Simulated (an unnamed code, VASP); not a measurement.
One calculation of BaTiO3, two programs

Contents of INCAR:

```
SYSTEM = BaTiO3
PREC = Accurate
ENCUT = 520
EDIFF = 1E-6
ISMEAR = -1
SIGMA = 0.05
LREAL = .FALSE.
LASPH = .TRUE.
NELM = 100
ALGO = Normal
ISIF = 2
LWAVE = .FALSE.
LCHARG = .FALSE.
GGA = PE
NBANDS = 28
```

File KPOINTS:

```
Automatic mesh
0
G
  9 9 9
  0 0 0
```

The input POSCAR:

```
BaTiO3
1.0
    2.8474195904      1.6582819707      2.3400327236
   -2.8079167246      1.6300052892      2.3117560421
   -0.0047368917     -3.2535212858      2.3014060583
Ba Ti O
1 1 3
Direct
    0.0000000000      0.0000000000      0.0000000000
    0.5140000000      0.5140000000      0.5140000000
    0.4916000000      0.4916000000      0.9815000000
    0.4916000000      0.9815000000      0.4916000000
    0.9815000000      0.4916000000      0.4916000000
```

Input for the unnamed code:

```yaml
crystal:
  lattice:
    - [2.8474195904, 1.6582819707, 2.3400327236]
    - [-2.8079167246, 1.6300052892, 2.3117560421]
    - [-0.0047368917, -3.2535212858, 2.3014060583]
  atoms:
    - { symbol: Ba, position: [0.0, 0.0, 0.0] }
    - { symbol: Ti, position: [0.514, 0.514, 0.514] }
    - { symbol: O, position: [0.4916, 0.4916, 0.9815] }
    - { symbol: O, position: [0.4916, 0.9815, 0.4916] }
    - { symbol: O, position: [0.9815, 0.4916, 0.4916] }
kpoints:
  mp_grid: { grid: [9, 9, 9] }
  band_path:
    path:
      - [0.0, 0.0, 0.0]
      - [0.0, 0.0, -0.5]
      - [-0.5, 0.0, 0.0]
      - [0.0, 0.0, 0.0]
      - [0.0, 0.5, 0.0]
      - [0.5, 0.5, 0.5]
      - [0.0, 0.0, 0.0]
      - [0.5, 0.5, 0.0]
      - [0.0, 0.5, 0.5]
    npoints: 5
scf:
  occupations: { method: fermi_dirac, width: 0.05 }
hamiltonian:
  xc: pbe
  pseudopotentials: { kind: all_electron, lapw: { basis_error: 0.001 } }
output:
  forces: true
  stress: true
  eigenvalues: true
```

Change from the starting cell: equal xy, yz and zx shear strains of +1 %.

Alike in both runs: task single point; functional PBE; k mesh 9 × 9 × 9; occupations fermi-dirac, width 0.05 eV; no spin polarisation.

|  | VASP | unnamed code |
| --- | --- | --- |
| version | VASP 6.6.1 | unnamed code |
| potentials or method | VASP PAW PBE potentials, release 64 (Ba_sv, Ti_sv, O), cutoff 520 eV | all-electron LAPW, scalar-relativistic |

```csv
,VASP,unnamed code,unnamed code less VASP
gap on the k mesh at the Fermi level (eV),2.37,2.42,+0.049
pressure (GPa),6.9,5.1,-1.82
"traceless stress, the component that is largest in VASP (GPa)",-1.08,-1.05,+0.037
rms of the force components (eV/Å),0.121,0.104,-0.0174
```

Atom by atom the forces differ by 0.029 eV/Å (rms over components). The unnamed code ran all-electron here, and VASP with PAW potentials.

Spin-orbit coupling is off throughout.

Cost of the runs:

- unnamed code: 11 min of wall time on 2 threads of an Arm Neoverse V1, started by `dft run input.yaml --threads 2 --pin off --max-ram 6144MiB --backend cpu --events-out ev --progress --plain --runs-dir out`.

Each run was timed once on a shared host, so it is rough. A time includes anything else that the run computed. The unnamed code was a development build.
